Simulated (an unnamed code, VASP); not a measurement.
InSe: VASP beside the unnamed code

The input INCAR:

```
PREC = Accurate
ENCUT = 520
EDIFF = 1E-7
ISMEAR = 0
SIGMA = 0.05
LREAL = F
LASPH = T
NELM = 60
ALGO = Normal
ISIF = 2
LWAVE = F
LCHARG = F
GGA = PE
NBANDS = 48
```

File KPOINTS:

```
regular mesh
0
Gamma
  12 12 2
```

The input POSCAR:

```
InSe
1.0
    3.7624579005      0.0000000000      0.0000000000
   -1.8812289503      3.2583841225      0.0000000000
    0.0000000000      0.0000000000     16.9307742562
In Se
4 4
Direct
    0.3333333333      0.6666666667      0.1732335410
    0.6666666667      0.3333333333      0.6732335410
    0.3333333333      0.6666666667      0.3267664590
    0.6666666667      0.3333333333      0.8267664590
    0.3333333333      0.6666666667      0.6041695146
    0.6666666667      0.3333333333      0.1041695146
    0.3333333333      0.6666666667      0.8958304854
    0.6666666667      0.3333333333      0.3958304854
```

Input for the unnamed code:

```yaml
crystal:
  lattice:
    - [3.7624579005, 0.0, 0.0]
    - [-1.8812289503, 3.2583841225, 0.0]
    - [0.0, 0.0, 16.9307742562]
  atoms:
    - { symbol: In, position: [0.3333333333, 0.6666666667, 0.173233541] }
    - { symbol: In, position: [0.6666666667, 0.3333333333, 0.673233541] }
    - { symbol: In, position: [0.3333333333, 0.6666666667, 0.326766459] }
    - { symbol: In, position: [0.6666666667, 0.3333333333, 0.826766459] }
    - { symbol: Se, position: [0.3333333333, 0.6666666667, 0.6041695146] }
    - { symbol: Se, position: [0.6666666667, 0.3333333333, 0.1041695146] }
    - { symbol: Se, position: [0.3333333333, 0.6666666667, 0.8958304854] }
    - { symbol: Se, position: [0.6666666667, 0.3333333333, 0.3958304854] }
basis:
  ecutwfc: 420
kpoints:
  mp_grid: { grid: [12, 12, 2] }
hamiltonian:
  xc: pbe
scf:
  occupations: { method: gaussian, width: 0.05 }
output:
  forces: true
  stress: true
  eigenvalues: true
```

Change from the starting cell: strain -0.080 along x and y, -0.080 along z, atoms carried along.

Alike in both runs: task single point; functional PBE; k mesh 12 × 12 × 2; occupations gaussian, width 0.05 eV; no spin polarisation.

```csv
,VASP,unnamed code
version,VASP 6.6.1,unnamed code
potentials or method,"VASP PAW PBE potentials, release 64 (In_d, Se)","scalar-relativistic, plane waves, PAW"
plane-wave cutoff (eV),520,420
valence electrons in the cell,76,116
```

VASP gave:

| Property | Result |
| --- | --- |
| gap on the k mesh at the Fermi level (eV) | 1.50 |
| least direct gap on the mesh (eV) | 1.50 |
| pressure (GPa) | 18.1 |
| traceless stress, the component that is largest in VASP (GPa) | -1.45 |
| rms of the force components (eV/Å) | 1.138 |

Q: Which values does the unnamed code return?

A: gap on the k mesh at the Fermi level (eV): 1.51; least direct gap on the mesh (eV): 1.51; pressure (GPa): 18.0; traceless stress, the component that is largest in VASP (GPa): -1.43; rms of the force components (eV/Å): 1.125.

Atom by atom the forces differ by 0.014 eV/Å (rms over components). The functional is the same, so the differences come from potentials, cutoffs and numerics. VASP's potentials hold 76 valence electrons a cell and the unnamed code's 116, so a difference there can come from the potentials and not from the codes.

How long it took:

- unnamed code: 12 s of wall time on 2 threads of an Arm Neoverse V2, started by `dft run input.yaml --threads 2 --pin off --max-ram 5120MiB --backend cpu --events-out ev --progress --plain --runs-dir out`.

Each run was timed once on a shared host, so it is rough. A time includes anything else that the run computed. The unnamed code was a development build. These times show the scale of the cost.
